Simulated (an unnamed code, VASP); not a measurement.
## SiO2 in VASP and in the unnamed code

Contents of INCAR:

```
PREC = Accurate ; ENCUT = 520
EDIFF = 1E-7 ; ISMEAR = 0
SIGMA = 0.02 ; LREAL = F
LASPH = T ; NELM = 100
ALGO = Normal ; ISIF = 2
LWAVE = F ; LCHARG = F
GGA = CA ; NBANDS = 25
```

Contents of KPOINTS:

```
Automatic mesh
0
Gamma
  6 6 6
```

The input POSCAR:

```
SiO2
1.0
   -2.3885848797      2.4146137571      3.7697606263
    2.3704856368     -2.3478870885      3.7159729780
    2.4211115729      2.3804137817     -3.7274496093
Si O
2 4
Direct
   -0.0307515946     -0.0022305666     -0.0007496808
    0.7266070421      0.2897720004      0.5390523173
    0.9500067252      0.6383290985      0.8484468233
    0.3664321211      0.2330867362      0.3625046623
    0.7375185214      0.1218099156      0.1393711296
    0.8822663358      0.0196771364      0.6449320950
```

Input for the unnamed code:

```yaml
crystal:
  lattice:
    - [-2.3885848797, 2.4146137571, 3.7697606263]
    - [2.3704856368, -2.3478870885, 3.715972978]
    - [2.4211115729, 2.3804137817, -3.7274496093]
  atoms:
    - { symbol: Si, position: [-0.0307515946, -0.0022305666, -0.0007496808] }
    - { symbol: Si, position: [0.7266070421, 0.2897720004, 0.5390523173] }
    - { symbol: O, position: [0.9500067252, 0.6383290985, 0.8484468233] }
    - { symbol: O, position: [0.3664321211, 0.2330867362, 0.3625046623] }
    - { symbol: O, position: [0.7375185214, 0.1218099156, 0.1393711296] }
    - { symbol: O, position: [0.8822663358, 0.0196771364, 0.644932095] }
basis:
  ecutwfc: 420
kpoints:
  mp_grid: { grid: [6, 6, 6] }
hamiltonian:
  xc: lda
scf:
  occupations: { method: gaussian, width: 0.02 }
output:
  forces: true
  stress: true
  eigenvalues: true
```

Change from the starting cell: kmesh displaced: [6, 6, 6] Gamma-centred.

Alike in both runs: task single point; functional LDA; k mesh 6 × 6 × 6; occupations gaussian, width 0.02 eV; no spin polarisation.

|  | VASP | unnamed code |
| --- | --- | --- |
| version | VASP 6.6.1 | unnamed code |
| potentials or method | VASP PAW LDA potentials, release 64 (Si, O), cutoff 520 eV | scalar-relativistic, plane waves, PAW |
| valence electrons in the cell | 32 | 32 |

|  | VASP | unnamed code | unnamed code less VASP |
| --- | --- | --- | --- |
| gap on the k mesh at the Fermi level (eV) | 5.43 | 5.42 | -0.001 |
| least direct gap on the mesh (eV) | 5.43 | 5.42 | -0.001 |
| pressure (GPa) | 5.6 | 5.1 | -0.47 |
| traceless stress, the component that is largest in VASP (GPa) | 12.35 | 12.37 | +0.019 |
| rms of the force components (eV/Å) | 2.841 | 2.826 | -0.0145 |

LDA's correlation is that of Perdew and Zunger in VASP and of Perdew and Wang (1992) in the unnamed code. Atom by atom the forces differ by 0.037 eV/Å (rms over components).

Run times:

|  | VASP | unnamed code |
| --- | --- | --- |
| wall time | not given | 19 s |
| run on | 1 core | 1 thread |
| processor | Intel Xeon 6975P-C (Granite Rapids) | Intel Xeon Platinum 8375C (Ice Lake) |
| launch command | `mpirun -np 1 vasp_std > vasp.out` | `dft run input.yaml --threads 1 --pin off --max-ram 2560MiB --backend cpu --events-out ev --progress --plain --runs-dir out` |

Each run was timed once on a host shared with other jobs, which can slow it. A run may also have computed things that aren't shown. The unnamed code was a development build.
